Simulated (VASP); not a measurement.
## AlN: single point with PBE

The system is AlN.

```
CELL_PARAMETERS angstrom
3.13403 0.00000 0.00000
-1.56702 2.71415 0.00000
0.00000 0.00000 4.91436
ATOMIC_POSITIONS crystal
Al 0.33333 0.66667 0.00000
Al 0.66667 0.33333 0.50000
N 0.33333 0.66667 0.38000
N 0.66667 0.33333 0.88000
```

| Quantity | Value |
| --- | --- |
| Program | VASP 6.6.1 |
| Task | single point |
| Functional | PBE |
| Potentials or basis | VASP PAW PBE potentials, release 64 (Al, N) |
| Cutoff | 600 eV |
| k mesh | 7 × 7 × 4 |
| Occupations | fermi-dirac, width 0.05 eV |
| Spin | no spin polarisation |
| Dipole correction | no |
| Further INCAR settings | ALGO = Normal; EDIFF = 1e-06; NBANDS = 16 |

* Pressure: 3.4 GPa
* Largest force: 0.404 eV/Å
* Band gap on the k mesh: 4.17 eV

Forces in eV/Å, atoms in the order of the input:
```
Al   0.000  0.000 -0.404
Al   0.000  0.000 -0.404
N    0.000  0.000  0.404
N    0.000  0.000  0.404
```

Stress tensor (GPa, compression positive):
```
-0.01  0.00  0.00
 0.00 -0.01  0.00
 0.00  0.00 10.07
```

Levels at points of the mesh, in eV from the valence-band top:
| k point | band 4 | band 5 | band 6 | band 7 | band 8 | band 9 | band 10 | band 11 | band 12 | band 13 |
| --- | --- | --- | --- | --- | --- | --- | --- | --- | --- | --- |
| (0.00, 0.00, 0.00) | -0.97 | -0.97 | -0.26 | -0.26 | 0.00 | 4.17 | 6.41 | 10.65 | 10.92 | 10.92 |
| (0.00, 0.00, 0.50) | -3.29 | -0.63 | -0.63 | -0.63 | -0.63 | 6.33 | 6.33 | 10.37 | 10.37 | 11.23 |

Run time: 16 s on 1 thread of Intel Xeon 8481C, with other jobs on the host, peak memory 0.17 GiB.

Caveat: the stress differs along the axes, from -0 to 10 GPa. A hybrid or GW would open this gap; PBE tends to underestimate it.
